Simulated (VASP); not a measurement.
Set up this calculation in VASP 6.6.1, as the native input.

| Property | Result |
| --- | --- |
| Task | single point |
| Functional | r2SCAN |
| Dispersion | rVV10 |
| Potentials or basis | VASP PAW PBE potentials, release 64 (H, Br) |
| Cutoff | 520 eV |
| k mesh | 6 × 6 × 4 |
| Occupations | fermi-dirac, width 0.02 eV |
| Spin | no spin polarisation |
| Dipole correction | no |
| Further INCAR settings | ALGO = Normal; EDIFF = 1e-06; NBANDS = 16 |

Crystal: HBr.

```
H Br
1.0
     3.05628   -2.61301    0.00000
     3.05628    2.61301    0.00000
     0.00000    0.00000    5.38278
H Br
2 2
Direct
  0.94010 0.05990 0.18434
  0.05990 0.94010 0.68434
  0.74271 0.25729 0.99466
  0.25729 0.74271 0.49466
```

These files were run (other wordings do the same):

POSCAR

```
HBr
1.0
    3.0562773598     -2.6130100663      0.0000000000
    3.0562773598      2.6130100663      0.0000000000
    0.0000000000      0.0000000000      5.3827797170
H Br
2 2
Direct
    0.9400964320      0.0599035680      0.1843387224
    0.0599035680      0.9400964320      0.6843387224
    0.7427133868      0.2572866132     -0.0053387224
    0.2572866132      0.7427133868      0.4946612776
```

INCAR.step1

```
ALGO = Normal
EDIFF = 1E-4
ENCUT = 520
GGA = PE
ISMEAR = -1
LASPH = True
LCHARG = False
LREAL = False
LWAVE = True
NBANDS = 16
NELM = 80
PREC = Accurate
SIGMA = 0.02
```

INCAR.step2

```
ALGO = Normal
BPARAM = 11.95
CPARAM = 0.0093
EDIFF = 1E-6
ENCUT = 520
ISIF = 2
ISMEAR = -1
ISTART = 1
IVDW_NL = 2
LASPH = True
LCHARG = False
LMIXTAU = True
LREAL = False
LUSE_VDW = True
LWAVE = False
METAGGA = R2SCAN
NBANDS = 16
NELM = 80
PREC = Accurate
SIGMA = 0.02
```

KPOINTS

```
k-points
0
Gamma
  6 6 4
```

Potentials or basis: VASP PAW PBE potentials, release 64 (H, Br).

The run is started by

```console
$ cat potpaw_PBE.64/H/POTCAR potpaw_PBE.64/Br/POTCAR > POTCAR
$ cp INCAR.step1 INCAR
$ mpirun -np 1 vasp_std > vasp.out
$ cp INCAR.step2 INCAR
$ mpirun -np 1 vasp_std > vasp.out
```

Results of the run:

```json
{
 "Pressure": "0.0 GPa",
 "Largest force": "0.021 eV/Å",
 "Band gap on the k mesh": "5.15 eV"
}
```

Caveat: the PAW data sets were made with another functional, which shifts forces and pressure a little.

Run time: 110 s on 1 thread of AMD EPYC 9R45 96-Core Processor (Zen 5), with other jobs on the host, peak memory 0.32 GiB.
